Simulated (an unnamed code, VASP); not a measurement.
One calculation of K2Be2Pt, two programs

Contents of INCAR:

```
SYSTEM = K2Be2Pt
ALGO = Fast
EDIFF = 1E-6
EDIFFG = -0.01
ENCUT = 600
GGA = PE
IBRION = 2
ISIF = 3
ISMEAR = 0
LASPH = .True.
LCHARG = .False.
LREAL = .False.
LWAVE = .False.
NELM = 100
NSW = 100
PREC = Accurate
SIGMA = 0.1
```

Contents of KPOINTS:

```
k-points
0
Gamma
  12 12 6
  0 0 0
```

The input POSCAR:

```
K2Be2Pt
1.0
    5.3017990500      0.0000000000      0.0000000000
   -2.6508995250      4.5914926631      0.0000000000
    0.0000000000      0.0000000000      6.7000198543
K Be Pt
2 2 1
Direct
    0.3333333333      0.6666666667      0.5000000000
    0.6666666667      0.3333333333      0.5000000000
    0.3333333333      0.6666666667      0.0000000000
    0.6666666667      0.3333333333      0.0000000000
    0.0000000000      0.0000000000      0.5000000000
```

Input for the unnamed code:

```yaml
crystal:
  lattice:
    - [5.30179905, 0.0, 0.0]
    - [-2.650899525, 4.5914926631, 0.0]
    - [0.0, 0.0, 6.7000198543]
  atoms:
    - { symbol: K, position: [0.3333333333, 0.6666666667, 0.5] }
    - { symbol: K, position: [0.6666666667, 0.3333333333, 0.5] }
    - { symbol: Be, position: [0.3333333333, 0.6666666667, 0.0] }
    - { symbol: Be, position: [0.6666666667, 0.3333333333, 0.0] }
    - { symbol: Pt, position: [0.0, 0.0, 0.5] }
basis:
  ecutwfc: 420
kpoints:
  mp_grid: { grid: [12, 12, 6] }
hamiltonian:
  xc: pbe
scf:
  occupations: { method: gaussian, width: 0.1 }
output:
  forces: true
  stress: true
  eigenvalues: true
  write_density: true
  write_potential: true
  elf: true
  volumetric_format: npy
relax:
  adjacent_minimum: "off"
  f_tol: 0.01
  max_steps: 80
  cell: { stress_tol: 0.05 }
```

Alike in both runs: task relaxation of cell and atoms; functional PBE; k mesh 12 × 12 × 6; occupations gaussian, width 0.1 eV; no spin polarisation.

|  | VASP | unnamed code |
| --- | --- | --- |
| version | VASP 6.6.1 | unnamed code |
| potentials or method | VASP PAW PBE potentials, release 64 (K_sv, Be, Pt) | scalar-relativistic, plane waves, PAW |
| plane-wave cutoff (eV) | 600 | 420 |
| valence electrons in the cell | 32 | 40 |

VASP gave:

```
gap on the k mesh at the Fermi level, each at its own relaxed structure (eV)  : none
relaxed volume (Å³/atom)                                                      : 32.40
relaxed length of the cell vector where the two differ most in proportion (Å) : 5.285
```

Q: Estimate the unnamed code's values.

A: gap on the k mesh at the Fermi level, each at its own relaxed structure (eV): none; relaxed volume (Å³/atom): 32.19; relaxed length of the cell vector where the two differ most in proportion (Å): 5.271.

A gap of «none» marks a metal or a gap that the smearing closes. VASP's potentials hold 32 valence electrons a cell and the unnamed code's 40, so a difference there can come from the potentials and not from the codes.

Neither program's run includes spin-orbit coupling.

Cost of the runs:

|  | unnamed code | VASP |
| --- | --- | --- |
| wall time | 58 s | not given |
| run on | 1 thread | 1 core |
| processor | Arm Neoverse V2 | Intel Xeon Platinum 8259CL (Skylake/Cascade Lake) |
| launch command | `dft run input.yaml --threads 1 --pin off --max-ram 2560MiB --backend cpu --events-out ev --progress --plain --runs-dir out` | `mpirun -np 1 vasp_std > vasp.out` |

Each run was timed once on a shared host, so it is rough. The unnamed code's time covers its whole relaxation, of 4 steps. The unnamed code was a development build.
